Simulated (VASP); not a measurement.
# TiO2 (R-3m) in VASP: notebook

Runs on TiO2. Level: r2SCAN. Tasks: single point.

Program: VASP 6.6.1. These are calculated values, not measurements. Logs are shortened: lines on timing, memory, paths and dates and some standing lists are left out, and cuts for length are marked.

## (1) The cell of the first run

It takes space group R-3m (No. 166, trigonal). The conventional cell has a = 2.934 Å, b = 2.934 Å, c = 20.517 Å, α = 90.00°, β = 90.00°, γ = 120.00°. Within 2.6 Å of Ti (site symmetry -3m) lie 6 O at 1.94 Å. Within 2.6 Å of O (site symmetry 3m) lie 3 Ti at 1.94 Å and 3 O at 2.54 Å.

## (2) Single point, r2SCAN

The input, POSCAR:

```
TiO2
1.0
    1.4667648451      0.8468370781      6.8390239066
   -1.4667648451      0.8468370781      6.8390239066
    0.0000000000     -1.6936741564      6.8390239066
Ti O
1 2
Direct
    0.0000000000      0.0000000000      0.0000000000
    0.3795330000      0.3795330000      0.3795330000
    0.6204670000      0.6204670000      0.6204670000
```

The input, INCAR.step1:

```
SYSTEM = TiO2
ALGO = Normal
EDIFF = 1E-4
ENCUT = 520
GGA = PE
ISMEAR = -1
LASPH = .True.
LCHARG = .False.
LREAL = .False.
LWAVE = .True.
NBANDS = 19
NELM = 100
PREC = Accurate
SIGMA = 0.05
```

The input, INCAR.step2:

```
SYSTEM = TiO2
ALGO = Normal
EDIFF = 1E-6
ENCUT = 520
ISIF = 2
ISMEAR = -1
ISTART = 1
LASPH = .True.
LCHARG = .False.
LMIXTAU = .True.
LREAL = .False.
LWAVE = .False.
METAGGA = R2SCAN
NBANDS = 19
NELM = 100
PREC = Accurate
SIGMA = 0.05
```

The input, KPOINTS:

```
k-points
0
Gamma
  10 10 10
  0 0 0
```

Potentials or basis: VASP PAW PBE potentials, release 64 (Ti_sv, O).

Launch:

```
$ cat potpaw_PBE.64/Ti_sv/POTCAR potpaw_PBE.64/O/POTCAR > POTCAR
$ cp INCAR.step1 INCAR
$ mpirun -np 1 vasp_std > vasp.out
$ cp INCAR.step2 INCAR
$ mpirun -np 1 vasp_std > vasp.out
```

OUTCAR:

```text
SYSTEM = TiO2
   EDIFF = 1E-6
   ENCUT = 520
   ISIF = 2
   ISMEAR = -1
   ISTART = 1
   LASPH = .True.
   LREAL = .False.
   METAGGA = R2SCAN
   NELM = 100
   PREC = Accurate

 ion  position               nearest neighbor table
   1  0.000  0.000  0.000-   3 1.94   3 1.94   2 1.94   2 1.94   3 1.94   2 1.94
   2  0.380  0.380  0.380-   1 1.94   1 1.94   1 1.94
   3  0.620  0.620  0.620-   1 1.94   1 1.94   1 1.94

  LATTYP: Found a trigonal (rhomboedric) cell.
 ALAT       =     7.0456213454
 COS(alpha) =     0.9133213014

  Lattice vectors:

 A1 = (   1.4667648451,   0.8468370781,   6.8390239066)
 A2 = (  -1.4667648451,   0.8468370781,   6.8390239066)
 A3 = (   0.0000000000,  -1.6936741564,   6.8390239066)

Analysis of symmetry for initial positions (statically):
=====================================================================
 Subroutine PRICEL returns:
 Original cell was already a primitive cell.

 Routine SETGRP: Setting up the symmetry group for a
 trigonal (rhombohedral) supercell.

 Subroutine GETGRP returns: Found 12 space group operations
 (whereof 12 operations were pure point group operations)
 out of a pool of 12 trial point group operations.

The static configuration has the point symmetry D_3d.

Analysis of symmetry for dynamics (positions and initial velocities):
=====================================================================
 Subroutine PRICEL returns:
 Original cell was already a primitive cell.

 Routine SETGRP: Setting up the symmetry group for a
 trigonal (rhombohedral) supercell.

 Subroutine GETGRP returns: Found 12 space group operations
 (whereof 12 operations were pure point group operations)
 out of a pool of 12 trial point group operations.

The dynamic configuration has the point symmetry D_3d.

 Subroutine INISYM returns: Found 12 space group operations
 (whereof 12 operations are pure point group operations),
 and found     1 'primitive' translations

----------------------------------------------------------------------------------------

                                     Primitive cell

  volume of cell :      50.9690

  direct lattice vectors                    reciprocal lattice vectors
     1.466764845  0.846837078  6.839023907     0.340886272  0.196810781  0.048739899
    -1.466764845  0.846837078  6.839023907    -0.340886272  0.196810781  0.048739899
     0.000000000 -1.693674156  6.839023907     0.000000000 -0.393621562  0.048739899

  length of vectors
     7.045621345  7.045621345  7.045621345     0.396627674  0.396627674  0.396627674

  position of ions in fractional coordinates (direct lattice)
     0.000000000  0.000000000  0.000000000
     0.379533000  0.379533000  0.379533000
     0.620467000  0.620467000  0.620467000

  ion indices of the primitive-cell ions
   primitive index   ion index
                 1           1
                 2           2
                 3           3

----------------------------------------------------------------------------------------

 KPOINTS: k-points

Automatic generation of k-mesh.
 Grid dimensions read from file:
 generate k-points for:   10   10   10

 Generating k-lattice:

  Cartesian coordinates                     Fractional coordinates (reciprocal lattice)
     0.034088627  0.019681078  0.004873990     0.100000000  0.000000000  0.000000000
    -0.034088627  0.019681078  0.004873990     0.000000000  0.100000000  0.000000000
     0.000000000 -0.039362156  0.004873990     0.000000000  0.000000000  0.100000000

  Length of vectors
     0.039662767  0.039662767  0.039662767

  Shift w.r.t. Gamma in fractional coordinates (k-lattice)
     0.000000000  0.000000000  0.000000000

 Subroutine IBZKPT returns following result:
 ===========================================

 Found    116 irreducible k-points:

 Following reciprocal coordinates:
            Coordinates               Weight
  0.000000  0.000000  0.000000      1.000000
  0.100000 -0.000000 -0.000000      6.000000
  0.200000 -0.000000 -0.000000      6.000000
  0.300000  0.000000  0.000000      6.000000
  0.400000 -0.000000 -0.000000      6.000000
  0.500000 -0.000000  0.000000      3.000000
[... 16 lines left out ...]
  0.300000  0.300000  0.000000      6.000000
  0.400000  0.300000 -0.000000     12.000000
 [... further k-points ...]
   k-points           NKPTS =    116   k-points in BZ     NKDIM =    116   number of bands    NBANDS=     19
   number of dos      NEDOS =    301   number of ions     NIONS =      3
   total plane-waves  NPLWV = 157464
   dimension x,y,z NGX =    54 NGY =   54 NGZ =   54
   dimension x,y,z NGXF=   108 NGYF=  108 NGZF=  108
   ions per type =               1   2
   NGX,Y,Z   is equivalent  to a cutoff of  12.74, 12.74, 12.74 a.u.
   NGXF,Y,Z  is equivalent  to a cutoff of  25.48, 25.48, 25.48 a.u.
 SYSTEM =  TiO2
   PREC   = accura    normal or accurate (medium, high low for compatibility)
   ISTART =      1    job   : 0-new  1-cont  2-samecut
   ICHARG =      0    charge: 1-file 2-atom 10-const
   ISPIN  =      1    spin polarized calculation?
   LNONCOLLINEAR =      F non collinear calculations
   LSORBIT =      F    spin-orbit coupling
   LASPH  =      T    aspherical Exc in radial PAW
   ENCUT  =  520.0 eV  38.22 Ry    6.18 a.u.  13.10 13.10 13.10*2*pi/ulx,y,z
   NELM   =    100;   NELMIN=  2; NELMDL=  0     # of ELM steps
   EDIFF  = 0.1E-05   stopping-criterion for ELM
   LREAL  =      F    real-space projection
   EDIFFG = 0.1E-04   stopping-criterion for IOM
   NSW    =      0    number of steps for IOM
   IBRION =     -1    ionic relax: 0-MD 1-quasi-New 2-CG
   NFREE  =      0    steps in history (QN), initial steepest desc. (CG)
   ISIF   =      2    stress and relaxation
   ISYM   =      2    0-nonsym 1-usesym 2-fastsym
   POTIM  = 0.5000    time-step for ionic-motion
   TEBEG  =    0.0;   TEEND  =   0.0 temperature during run
   PSTRESS=    0.0 pullay stress
   NELECT =      24.0000    total number of electrons
   NUPDOWN=      -1.0000    fix difference up-down
   EMIN   =  10.00;   EMAX   =-10.00  energy-range for DOS
   EFERMI =   0.00;   METHOD = LEGACY
   ISMEAR =    -1;   SIGMA  =   0.05  broadening in eV -4-tet -1-fermi 0-gaus
   EFERMI_NEDOS =   21; number of points for ismear=-14 and -15
   IALGO  =     38    algorithm
   IMIX   =      4    mixing-type and parameters
     AMIX     =   0.40;   BMIX     =  1.00
     AMIX_MAG =   1.60;   BMIX_MAG =  1.00
  volume/ion in A,a.u.               =      16.99       114.65
  Fermi-wavevector in a.u.,A,eV,Ry     =   1.273630  2.406812 22.070470  1.622134
  Thomas-Fermi vector in A             =   2.406443
   LORBIT       =      0    0 simple, 1 ext, 2 COOP (PROOUT), +10 PAW based schemes
   METAGGA = R2SCAN    functional components
   LHFCALC =     F    Hartree Fock is set to
   AEXX    =    0.0000 exact exchange contribution
   IVDW    =     0    specifies the selected vdW correction
   LEPSILON=     F    determine dielectric tensor
   LRPA    =     F    only Hartree local field effects (RPA)
 non-spin polarized calculation
  energy-cutoff  :      520.00
  volume of cell :       50.97
 maximum number of plane-waves:      1412
 NGX is ok and might be reduce to    54

 number of electron      24.0000004 magnetization

 Free energy of the ion-electron system (eV)
  ---------------------------------------------------
  ext. energy  EPLUGINS =         0.00000000
  ---------------------------------------------------
  free energy    TOTEN  =       -34.33480933 eV

  energy without entropy =      -34.33480933  energy(sigma->0) =      -34.33480933

 E-fermi :   0.1664     XC(G=0):  -8.1755

 val. band max:       -1.1187828637   @ k =  -0.2000   0.1000   0.0000
 cond. band min:       2.1810851010   @ k =   0.0000   0.0000   0.0000
 fundamental gap:      3.2998679646
 Fermi energy:         0.1663586513

 k-point     1 :       0.0000    0.0000    0.0000
  band No.  band energies     occupation
      1     -59.4509      2.00000
      2     -34.6916      2.00000
      3     -34.3736      2.00000
      4     -34.3736      2.00000
      5     -19.7435      2.00000
      6     -17.8050      2.00000
[... 11 lines left out ...]
     18       6.9132      0.00000
     19      10.5422      0.00000

 k-point     2 :       0.1000   -0.0000   -0.0000
  band No.  band energies     occupation
      1     -59.4421      2.00000
      2     -34.6752      2.00000
      3     -34.4482      2.00000
      4     -34.3869      2.00000
      5     -19.5963      2.00000
      6     -17.8886      2.00000
[... 11 lines left out ...]
     18       7.2185      0.00000
     19      10.9100      0.00000

 k-point     3 :       0.2000   -0.0000   -0.0000
  band No.  band energies     occupation
      1     -59.4189      2.00000
      2     -34.6526      2.00000
      3     -34.6182      2.00000
      4     -34.4217      2.00000
      5     -19.2204      2.00000
      6     -18.0906      2.00000
[... 11 lines left out ...]
     18       8.0188      0.00000
     19      11.6640      0.00000

 k-point     4 :       0.3000    0.0000    0.0000
  band No.  band energies     occupation
      1     -59.3901      2.00000
      2     -34.8704      2.00000
      3     -34.5734      2.00000
      4     -34.4643      2.00000
      5     -18.8496      2.00000
      6     -18.2273      2.00000
[... 407 lines left out ...]
     18       9.9363      0.00000
     19      12.8128      0.00000

 k-point    23 :       0.3000    0.3000    0.0000
  band No.  band energies     occupation
      1     -59.3901      2.00000
      2     -34.8704      2.00000
      3     -34.5734      2.00000
      4     -34.4643      2.00000
      5     -18.8498      2.00000
      6     -18.2271      2.00000
[... 11 lines left out ...]
     18       9.4377      0.00000
     19      11.7524      0.00000

 k-point    24 :       0.4000    0.3000   -0.0000
  band No.  band energies     occupation
      1     -59.3740      2.00000
      2     -34.9610      2.00000
      3     -34.5522      2.00000
      4     -34.5141      2.00000
      5     -18.7172      2.00000
      6     -18.2182      2.00000
[... 11 lines left out ...]
     18      10.2388      0.00000
     19      12.3770      0.00000

 [... further k-points ...]

------------------------ aborting loop because EDIFF is reached ----------------------------------------

  FORCE on cell =-STRESS in cart. coord.  units (eV):
  Direction    XX          YY          ZZ          XY          YZ          ZX
  --------------------------------------------------------------------------------------
  -------------------------------------------------------------------------------------
  Total        2.4916032      2.4916032      1.1323405      0.0000000     -0.0000000      0.0000000
  in kB       78.3219947     78.3219947     35.5944183      0.0000000     -0.0000000      0.0000000
  external PRESSURE =      64.0794692 kB  Pullay stress =       0.0000000 kB

 VOLUME and BASIS-vectors are now :
 -----------------------------------------------------------------------------
  energy-cutoff  :      520.00
  volume of cell :       50.97
      direct lattice vectors                 reciprocal lattice vectors
     1.466764845  0.846837078  6.839023907     0.340886272  0.196810781  0.048739899
    -1.466764845  0.846837078  6.839023907    -0.340886272  0.196810781  0.048739899
     0.000000000 -1.693674156  6.839023907     0.000000000 -0.393621562  0.048739899

 POSITION                                       TOTAL-FORCE (eV/Angst)
 -----------------------------------------------------------------------------------
      0.00000      0.00000      0.00000         0.000000     -0.000000      0.000000
      0.00000     -0.00000      7.78691         0.000000     -0.000000      0.635119
      0.00000     -0.00000     12.73017         0.000000      0.000000     -0.635119
 -----------------------------------------------------------------------------------
    total drift:                                0.000000      0.000000     -0.000000

  FREE ENERGIE OF THE ION-ELECTRON SYSTEM (eV)
  ---------------------------------------------------
  free  energy   TOTEN  =       -34.3348093350 eV

  energy  without entropy=      -34.3348093350  energy(sigma->0) =      -34.33480933
```

Run time: 31 min. Hardware: 1 thread of Intel Xeon 6975P-C (Granite Rapids), shared host; peak memory 0.46 GiB.

What came out:

```yaml
Free_energy: -34.3348 eV
Pressure: 6.4 GPa
Largest_force: 0.635 eV/Å
Band_gap_on_the_k_mesh: 3.30 eV (least direct gap 3.49 eV)
```

Forces in eV/Å, atoms in the order of the input:
```
Ti   0.000  0.000  0.000
O    0.000  0.000  0.635
O    0.000  0.000 -0.635
```

Stress tensor (GPa, compression positive):
```
7.83 0.00 0.00
0.00 7.83 0.00
0.00 0.00 3.56
```

Levels at points of the mesh, in eV from the valence-band top:
```csv
k point,band 8,band 9,band 10,band 11,band 12,band 13,band 14,band 15,band 16,band 17
"(0.00, 0.00, 0.00)",-3.96,-3.91,-0.71,-0.19,-0.19,3.30,3.30,5.20,7.80,7.80
"(0.50, 0.00, 0.00)",-3.05,-2.68,-1.80,-1.26,-0.70,3.56,4.46,4.55,7.25,7.67
"(0.50, 0.50, 0.00)",-3.05,-2.68,-1.81,-1.26,-0.69,3.56,4.46,4.54,7.24,7.68
"(0.50, 0.50, 0.50)",-3.96,-3.88,-0.77,-0.19,-0.19,3.30,3.30,5.22,7.79,7.79
```

Caveat: the cell stands under pressure; the PAW data sets were made with another functional, which shifts forces and pressure a little. A k mesh can miss the band edges.

## (3) Single point, r2SCAN

This run uses another cell than the first one, of 17.35 Å³/atom.

The input, POSCAR:

```
TiO2
1.0
    1.4770945154      0.8528009160      6.8871876337
   -1.4770945154      0.8528009160      6.8871876337
    0.0000000000     -1.7056018321      6.8871876337
Ti O
1 2
Direct
    0.0000000000      0.0000000000      0.0000000000
    0.3795330000      0.3795330000      0.3795330000
    0.6204670000      0.6204670000      0.6204670000
```

INCAR.step1 is that of step 2.

Changes to INCAR.step2 since step 2:

```diff
@@ -8,5 +8,7 @@
 LASPH = .True.
-LCHARG = .False.
+LCHARG = .True.
+LELF = .True.
 LMIXTAU = .True.
 LREAL = .False.
+LVHAR = .True.
 LWAVE = .False.
```

KPOINTS is that of step 2.

Potentials or basis: VASP PAW PBE potentials, release 64 (Ti_sv, O).

Launch:

```
$ cat potpaw_PBE.64/Ti_sv/POTCAR potpaw_PBE.64/O/POTCAR > POTCAR
$ cp INCAR.step1 INCAR
$ mpirun -np 1 vasp_std > vasp.out
$ cp INCAR.step2 INCAR
$ mpirun -np 1 vasp_std > vasp.out
```

It took 37 min on 1 thread of Intel Xeon 6975P-C (Granite Rapids), shared host; peak memory 0.48 GiB.

It converged, with:

- Free energy: -34.3679 eV
- Pressure: 3.1 GPa
- Largest force: 0.278 eV/Å
- Band gap on the k mesh: 3.23 eV (least direct gap 3.42 eV)

Forces on the atoms (eV/Å):
```
Ti   0.000  0.000  0.000
O    0.000  0.000  0.278
O    0.000  0.000 -0.278
```

Stress tensor (GPa, compression positive):
```
3.90 0.00 0.00
0.00 3.90 0.00
0.00 0.00 1.42
```

Levels at points of the mesh, in eV from the valence-band top:
```csv
k point,band 8,band 9,band 10,band 11,band 12,band 13,band 14,band 15,band 16,band 17
"(0.00, 0.00, 0.00)",-3.88,-3.82,-0.67,-0.20,-0.20,3.23,3.23,5.06,7.60,7.60
"(0.50, 0.00, 0.00)",-2.98,-2.66,-1.76,-1.26,-0.69,3.48,4.35,4.43,7.03,7.47
"(0.50, 0.50, 0.00)",-2.98,-2.66,-1.77,-1.26,-0.68,3.48,4.35,4.42,7.02,7.47
"(0.50, 0.50, 0.50)",-3.88,-3.80,-0.73,-0.20,-0.20,3.23,3.23,5.08,7.60,7.60
```

Caveat: the cell stands under pressure; the PAW data sets were made with another functional, which shifts forces and pressure a little. A k mesh can miss the band edges.

[end of part 1 of 2]
